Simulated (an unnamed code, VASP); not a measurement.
**SiO2: VASP beside the unnamed code**

Contents of INCAR:

```
SYSTEM = SiO2
PREC = Accurate ; ENCUT = 520
EDIFF = 1E-6 ; ISMEAR = 0
SIGMA = 0.03 ; LREAL = .FALSE.
LASPH = .TRUE. ; NELM = 120
ALGO = Normal ; ISIF = 2
LWAVE = .FALSE. ; LCHARG = .FALSE.
LDIPOL = .TRUE. ; IDIPOL = 3
DIPOL = 0.5 0.5 0.500 ; GGA = PE
NBANDS = 63 ; GGA_COMPAT = .FALSE.
NELMDL = -8
```

KPOINTS

```
Automatic mesh
0
G
  6 6 1
  0 0 0
```

Contents of POSCAR:

```
SiO2
1.0
    4.2309470343      0.0000000000      0.0000000000
    0.0000000000      4.2309470343      0.0000000000
    0.0000000000      0.0000000000     29.0106038708
Si O
6 12
Direct
    0.0000000000      0.0000000000      0.3926433108
    0.5000000000      0.5000000000      0.4219420149
    0.0000000000      0.0000000000      0.4814853104
    0.5000000000      0.5000000000      0.5185146741
    0.0000000000      0.0000000000      0.5780579730
    0.5000000000      0.5000000000      0.6073566887
    0.7273294818      0.7273294818      0.3791717004
    0.2726705182      0.2726705182      0.3791717004
    0.7950670450      0.2049329550      0.4315713588
    0.2049329550      0.7950670450      0.4315713588
    0.6977502004      0.6977502004      0.4751482535
    0.3022497996      0.3022497996      0.4751482535
    0.8022498261      0.1977501739      0.5248517150
    0.1977501739      0.8022498261      0.5248517150
    0.7049329385      0.7049329385      0.5684286074
    0.2950670615      0.2950670615      0.5684286074
    0.7726706271      0.2273293729      0.6208282996
    0.2273293729      0.7726706271      0.6208282996
```

Input for the unnamed code:

```yaml
crystal:
  lattice:
    - [4.2309470343, 0.0, 0.0]
    - [0.0, 4.2309470343, 0.0]
    - [0.0, 0.0, 29.0106037181]
  atoms:
    - { symbol: Si, position: [0.0, 0.0, 0.3926433114] }
    - { symbol: O, position: [0.72732948, 0.72732948, 0.3791717024] }
    - { symbol: O, position: [0.27267052, 0.27267052, 0.3791717024] }
    - { symbol: Si, position: [0.5, 0.5, 0.4219420183] }
    - { symbol: O, position: [0.7950670474, 0.2049329526, 0.4315713605] }
    - { symbol: O, position: [0.2049329526, 0.7950670474, 0.4315713605] }
    - { symbol: Si, position: [0.0, 0.0, 0.4814853076] }
    - { symbol: O, position: [0.6977501922, 0.6977501922, 0.4751482528] }
    - { symbol: O, position: [0.3022498078, 0.3022498078, 0.4751482528] }
    - { symbol: Si, position: [0.5, 0.5, 0.5185146753] }
    - { symbol: O, position: [0.8022498349, 0.1977501651, 0.5248517138] }
    - { symbol: O, position: [0.1977501651, 0.8022498349, 0.5248517138] }
    - { symbol: Si, position: [0.0, 0.0, 0.5780579661] }
    - { symbol: O, position: [0.704932934, 0.704932934, 0.5684286033] }
    - { symbol: O, position: [0.295067066, 0.295067066, 0.5684286033] }
    - { symbol: Si, position: [0.5, 0.5, 0.6073566875] }
    - { symbol: O, position: [0.7726706281, 0.2273293719, 0.6208282976] }
    - { symbol: O, position: [0.2273293719, 0.7726706281, 0.6208282976] }
basis:
  ecutwfc: 420
kpoints:
  mp_grid: { grid: [6, 6, 1] }
hamiltonian:
  xc: pbe
  pseudopotentials: { kind: paw, paw: { folder: soft_1 } }
scf:
  occupations: { method: gaussian, width: 0.03 }
  n_extra_bands: 12
  max_iter: 160
output:
  forces: true
  eigenvalues: true
  write_density: true
  write_potential: true
  elf: true
  volumetric_format: npy
efield:
  axis: 3
  dipole_correction: true
```

Alike in both runs: task single point; functional PBE; k mesh 6 × 6 × 1; occupations gaussian, width 0.03 eV; no spin polarisation.

```csv
,VASP,unnamed code
version,VASP 6.6.1,unnamed code
potentials or method,"VASP PAW PBE potentials, release 64 (Si, O)","scalar-relativistic, plane waves, PAW"
plane-wave cutoff (eV),520,420
valence electrons in the cell,96,96
```

The unnamed code gave:

* gap on the k mesh at the Fermi level (eV): 2.46
* least direct gap on the mesh (eV): 2.46
* rms of the force components (eV/Å): 0.001

Q: Estimate VASP's values.

A: gap on the k mesh at the Fermi level (eV): 2.42; least direct gap on the mesh (eV): 2.42; rms of the force components (eV/Å): 0.021.

The functional is the same, so the differences come from potentials, cutoffs and numerics. The unnamed code's warnings: xc potential rough in thin density.

Run times:

|  | VASP | unnamed code |
| --- | --- | --- |
| wall time | not given | 9.8 s |
| run on | 1 core | 4 threads |
| processor | Intel Xeon 8259CL | Intel Xeon Platinum 8488C (Sapphire Rapids) |
| launch command | `mpirun -np 1 vasp_std > vasp.out` | `dft run input.yaml --threads 4 --pin off --max-ram 11264MiB --backend cpu --events-out ev --progress --plain --runs-dir out` |

Each time is that of a single run on a host shared with other jobs, which can slow it. A time includes anything else that the run computed. The unnamed code was a development build.
